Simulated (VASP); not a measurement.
# ZnO in VASP: a series of runs, part 2 of 2

VASP 6.6.1. Earlier steps stand in the parts before.

## Step 3: Single point, LDA

This run uses another cell than the first one.

The input, INCAR:

```
SYSTEM = ZnO
ALGO     = Normal         ! electronic algorithm
DIPOL    = 0.5 0.5 0.500
EDIFF    = 1E-6           ! SCF threshold, eV
ENCUT    = 520            ! plane-wave cutoff, eV
GGA_COMPAT= .False.      
IDIPOL   = 3            
ISIF     = 2              ! what is computed and relaxed
ISMEAR   = 0              ! smearing method
LASPH    = .True.         ! aspherical terms in the spheres
LCHARG   = .False.        ! write CHGCAR
LDIPOL   = .True.       
LREAL    = .False.        ! projectors in reciprocal space
LWAVE    = .False.        ! write WAVECAR
NBANDS   = 16             ! bands
NELM     = 120            ! most SCF steps
NELMDL   = -8           
PREC     = Accurate       ! precision mode
SIGMA    = 0.02           ! smearing width, eV
```

The input, KPOINTS:

```
k-points
0
Gamma
  12 12 1
  0 0 0
```

The input, POSCAR:

```
ZnO
1.0
    3.0370000000      0.0000000000      0.0000000000
   -1.5185000000      2.6301191513      0.0000000000
    0.0000000000      0.0000000000     28.0000000000
Zn O
1 1
Direct
    0.3333333333      0.6666666667      0.5127500000
    0.6666666667      0.3333333333      0.4872500000
```

Potentials or basis: VASP PAW LDA potentials, release 64 (Zn, O).

Launch:

```
$ cat potpaw_LDA.64/Zn/POTCAR potpaw_LDA.64/O/POTCAR > POTCAR
$ mpirun -np 1 vasp_std > vasp.out
```

OUTCAR:

```text
SYSTEM = ZnO
   EDIFF = 1E-6
   ENCUT = 520
   ISIF = 2
   ISMEAR = 0
   LASPH = .True.
   LREAL = .False.
   NELM = 120
   NELMDL = -8
   PREC = Accurate

 ion  position               nearest neighbor table
   1  0.333  0.667  0.513-   2 1.89   2 1.89   2 1.89
   2  0.667  0.333  0.487-   1 1.89   1 1.89   1 1.89

  LATTYP: Found a hexagonal cell.
 ALAT       =     3.0370000000
 C/A-ratio  =     9.2196246296

  Lattice vectors:

 A1 = (   3.0370000000,   0.0000000000,   0.0000000000)
 A2 = (  -1.5185000000,   2.6301191513,   0.0000000000)
 A3 = (   0.0000000000,   0.0000000000,  28.0000000000)

Analysis of symmetry for initial positions (statically):
=====================================================================
 Subroutine PRICEL returns:
 Original cell was already a primitive cell.

 Routine SETGRP: Setting up the symmetry group for a
 hexagonal supercell.

 Subroutine GETGRP returns: Found  6 space group operations
 (whereof  6 operations were pure point group operations)
 out of a pool of 24 trial point group operations.

The static configuration has the point symmetry C_3v.

Analysis of symmetry for dynamics (positions and initial velocities):
=====================================================================
 Subroutine PRICEL returns:
 Original cell was already a primitive cell.

 Routine SETGRP: Setting up the symmetry group for a
 hexagonal supercell.

 Subroutine GETGRP returns: Found  6 space group operations
 (whereof  6 operations were pure point group operations)
 out of a pool of 24 trial point group operations.

The dynamic configuration has the point symmetry C_3v.

 Subroutine INISYM returns: Found  6 space group operations
 (whereof  6 operations are pure point group operations),
 and found     1 'primitive' translations

[... 110 lines left out ...]
  Fermi-wavevector in a.u.,A,eV,Ry     =   0.706816  1.335688  6.797315  0.499589
  Thomas-Fermi vector in A             =   1.792698
   LORBIT       =      0    0 simple, 1 ext, 2 COOP (PROOUT), +10 PAW based schemes
   GGA     = CA    functional components
   LHFCALC =     F    Hartree Fock is set to
   AEXX    =    0.0000 exact exchange contribution
   IVDW    =     0    specifies the selected vdW correction
   LEPSILON=     F    determine dielectric tensor
   LRPA    =     F    only Hartree local field effects (RPA)
 non-spin polarized calculation
 Gauss-broadening in eV      SIGMA  =   0.02
  energy-cutoff  :      520.00
  volume of cell :      223.65
 maximum number of plane-waves:      6063
 NGX is ok and might be reduce to    24
   NGX = 11   NGY = 11   NGZ =105

 number of electron      18.0000006 magnetization

 dipolmoment           0.000000      0.000000     -0.181384 electrons x Angstroem

 Free energy of the ion-electron system (eV)
  ---------------------------------------------------
  ext. energy  EPLUGINS =         0.00000000
  ---------------------------------------------------
  free energy    TOTEN  =        -8.95006890 eV

  energy without entropy =       -8.95006890  energy(sigma->0) =       -8.95006890

 E-fermi :  -4.7804     XC(G=0):  -1.6900

 val. band max:       -4.9494052069   @ k =   0.0000   0.0000   0.0000
 cond. band min:      -4.3223806360   @ k =   0.0000   0.0000   0.0000
 fundamental gap:      0.6270245709
 Fermi energy:        -4.7804478649

 k-point     1 :       0.0000    0.0000    0.0000
  band No.  band energies     occupation
      1     -22.5430      2.00000
      2     -11.3424      2.00000
      3     -11.3424      2.00000
      4     -10.9547      2.00000
      5     -10.2448      2.00000
      6     -10.2448      2.00000
[... 338 lines left out ...]
      3     -10.6119      2.00000
      4     -10.4223      2.00000
      5     -10.2906      2.00000
      6      -9.6784      2.00000
[... 8 lines left out ...]
     15       5.9493      0.00000
     16       6.2087      0.00000

------------------------ aborting loop because EDIFF is reached ----------------------------------------

 vacuum level on the upper side and lower side of the slab       (xc-potential included)        -2.023         2.008

  FORCE on cell =-STRESS in cart. coord.  units (eV):
  Direction    XX          YY          ZZ          XY          YZ          ZX
  --------------------------------------------------------------------------------------
  -------------------------------------------------------------------------------------
  Total        0.9927755      0.9927755     -1.7239781      0.0000000     -0.0000000      0.0000000
  in kB        7.1118629      7.1118629    -12.3499179      0.0000000     -0.0000000      0.0000000
  external PRESSURE =       0.6246026 kB  Pullay stress =       0.0000000 kB

 VOLUME and BASIS-vectors are now :
 -----------------------------------------------------------------------------
  energy-cutoff  :      520.00
  volume of cell :      223.65
      direct lattice vectors                 reciprocal lattice vectors
     3.037000000  0.000000000  0.000000000     0.329272308  0.190105456  0.000000000
    -1.518500000  2.630119151  0.000000000     0.000000000  0.380210912  0.000000000
     0.000000000  0.000000000 28.000000000     0.000000000  0.000000000  0.035714286

 POSITION                                       TOTAL-FORCE (eV/Angst)
 -----------------------------------------------------------------------------------
     -0.00000      1.75341     14.35700         0.000000      0.000000     -2.402486
      1.51850      0.87671     13.64300        -0.000000      0.000000      2.402486
 -----------------------------------------------------------------------------------
    total drift:                               -0.000000      0.000000     -0.002295

  FREE ENERGIE OF THE ION-ELECTRON SYSTEM (eV)
  ---------------------------------------------------
  free  energy   TOTEN  =        -8.9500688971 eV

  energy  without entropy=       -8.9500688971  energy(sigma->0) =       -8.95006890

 vacuum level on the upper side and lower side of the slab        -1.352         2.757
```

stdout:

```text
POSCAR found type information on POSCAR ZnO
 POSCAR found :  2 types and       2 ions
 scaLAPACK will be used
 LDA part: xc-table for (Slater(with rela. corr.)+CA(PZ))
 , standard interpolation
 POSCAR, INCAR and KPOINTS ok, starting setup
 FFT: planning ... GRIDC
 FFT: planning ... GRID_SOFT
 FFT: planning ... GRID
 WAVECAR not read
 entering main loop
```

Wall time 96 s (1 thread of Intel Xeon 8481C, shared host); peak memory 0.29 GiB.

What came out:

* Free energy: -8.9501 eV
* Largest force: 2.402 eV/Å
* Band gap on the k mesh: 0.63 eV

Forces in eV/Å, atoms in the order of the input:
```
Zn   0.000  0.000 -2.402
O    0.000  0.000  2.402
```

Caveat: semilocal functionals underestimate gaps, and a narrow one can read as zero.

## Step 4: Single point, LDA

This run uses another cell than the first one.

The input, INCAR:

```
PREC = Accurate
ENCUT = 520
EDIFF = 1E-6
ISMEAR = 0
SIGMA = 0.02
LREAL = False
LASPH = True
NELM = 120
ALGO = Normal
ISIF = 2
LWAVE = False
LCHARG = False
LDIPOL = True
IDIPOL = 3
DIPOL = 0.5 0.5 0.500
NBANDS = 16
GGA_COMPAT = False
NELMDL = -8
```

The input, KPOINTS:

```
Automatic mesh
0
Gamma
  12 12 1
```

The input, POSCAR:

```
ZnO
1.0
    3.0370000000      0.0000000000      0.0000000000
   -1.5185000000      2.6301191513      0.0000000000
    0.0000000000      0.0000000000     28.0000000000
Zn O
1 1
Direct
    0.3333333333      0.6666666667      0.5025535714
    0.6666666667      0.3333333333      0.4974464286
```

Potentials or basis: VASP PAW LDA potentials, release 64 (Zn, O).

Launch:

```
$ cat potpaw_LDA.64/Zn/POTCAR potpaw_LDA.64/O/POTCAR > POTCAR
$ mpirun -np 1 vasp_std > vasp.out
```

OUTCAR:

```text
PREC = Accurate
   ENCUT = 520
   EDIFF = 1E-6
   ISMEAR = 0
   LREAL = False
   LASPH = True
   NELM = 120
   ISIF = 2
   NELMDL = -8

 ion  position               nearest neighbor table
   1  0.333  0.667  0.503-   2 1.76   2 1.76   2 1.76
   2  0.667  0.333  0.497-   1 1.76   1 1.76   1 1.76

  LATTYP: Found a hexagonal cell.
 ALAT       =     3.0370000000
 C/A-ratio  =     9.2196246296

  Lattice vectors:

 A1 = (   3.0370000000,   0.0000000000,   0.0000000000)
 A2 = (  -1.5185000000,   2.6301191513,   0.0000000000)
 A3 = (   0.0000000000,   0.0000000000,  28.0000000000)
[... 543 lines left out ...]

  FORCE on cell =-STRESS in cart. coord.  units (eV):
  Direction    XX          YY          ZZ          XY          YZ          ZX
  --------------------------------------------------------------------------------------
  -------------------------------------------------------------------------------------
  Total        5.9834294      5.9834294     -0.0398782      0.0000000     -0.0000000      0.0000000
  in kB       42.8629942     42.8629942     -0.2856722      0.0000000     -0.0000000      0.0000000
  external PRESSURE =      28.4801054 kB  Pullay stress =       0.0000000 kB

 VOLUME and BASIS-vectors are now :
 -----------------------------------------------------------------------------
  energy-cutoff  :      520.00
  volume of cell :      223.65
      direct lattice vectors                 reciprocal lattice vectors
     3.037000000  0.000000000  0.000000000     0.329272308  0.190105456  0.000000000
    -1.518500000  2.630119151  0.000000000     0.000000000  0.380210912  0.000000000
     0.000000000  0.000000000 28.000000000     0.000000000  0.000000000  0.035714286

 POSITION                                       TOTAL-FORCE (eV/Angst)
 -----------------------------------------------------------------------------------
     -0.00000      1.75341     14.07150        -0.000000      0.000000     -0.123487
      1.51850      0.87671     13.92850         0.000000     -0.000000      0.123487
 -----------------------------------------------------------------------------------
    total drift:                                0.000001     -0.000001     -0.001531

  FREE ENERGIE OF THE ION-ELECTRON SYSTEM (eV)
  ---------------------------------------------------
  free  energy   TOTEN  =        -9.5216458583 eV

  energy  without entropy=       -9.5216458583  energy(sigma->0) =       -9.52164586

 vacuum level on the upper side and lower side of the slab         0.204         1.135
```

OSZICAR:

```text
N       E                     dE             d eps       ncg     rms          rms(c)
DAV:   1     0.127463537212E+03    0.12746E+03   -0.70185E+03   608   0.848E+02
DAV:   2     0.698895530688E+01   -0.12047E+03   -0.10834E+03   792   0.204E+02
DAV:   3    -0.113524009271E+02   -0.18341E+02   -0.18247E+02   672   0.885E+01
[... 19 lines left out ...]
DAV:  23    -0.952163809068E+01   -0.12100E-04   -0.70099E-07   600   0.560E-03    0.108E-03
DAV:  24    -0.952164247142E+01   -0.43807E-05   -0.10279E-07   560   0.364E-03    0.815E-04
DAV:  25    -0.952164453005E+01   -0.20586E-05   -0.83935E-08   544   0.208E-03    0.204E-04
DAV:  26    -0.952164569773E+01   -0.11677E-05   -0.15541E-08   528   0.755E-04    0.281E-04
DAV:  27    -0.952164585825E+01   -0.16052E-06   -0.22444E-09   576   0.303E-04
   1 F= -.95216459E+01 E0= -.95216459E+01  d E =-.189871E-22
```

It took 92 s on 1 thread of Intel Xeon 8481C, shared host; peak memory 0.3 GiB.

Results:

```
Free energy            : -9.5216 eV
Largest force          : 0.123 eV/Å
Band gap on the k mesh : 1.50 eV
```

Forces on the atoms (eV/Å):
```
Zn   0.000  0.000 -0.123
O    0.000  0.000  0.123
```

## Step 5: The runs side by side

| cell | gap on the mesh (eV) | largest force (eV/Å) |
| --- | --- | --- |
| a = 3.284, b = 3.284, c = 28.000 Å, angles 90.0, 90.0, 120.0°, 2 atoms, atomic positions A | 1.07 | 3.21 |
| a = 3.037, b = 3.037, c = 28.000 Å, angles 90.0, 90.0, 120.0°, 2 atoms, atomic positions A | 0.63 | 2.40 |
| a = 3.037, b = 3.037, c = 28.000 Å, angles 90.0, 90.0, 120.0°, 2 atoms, atomic positions B | 1.50 | 0.12 |

Alike in all rows: task single point; level LDA; potentials or basis VASP PAW LDA potentials, release 64 (Zn, O); no spin polarisation; k mesh 12 × 12 × 1; cutoff (eV) 520; smearing gaussian 0.02 eV.

Caveats: semilocal functionals underestimate gaps, and a narrow one can read as zero (at least some runs).

Absolute energies hang on the potentials; compare differences alone.
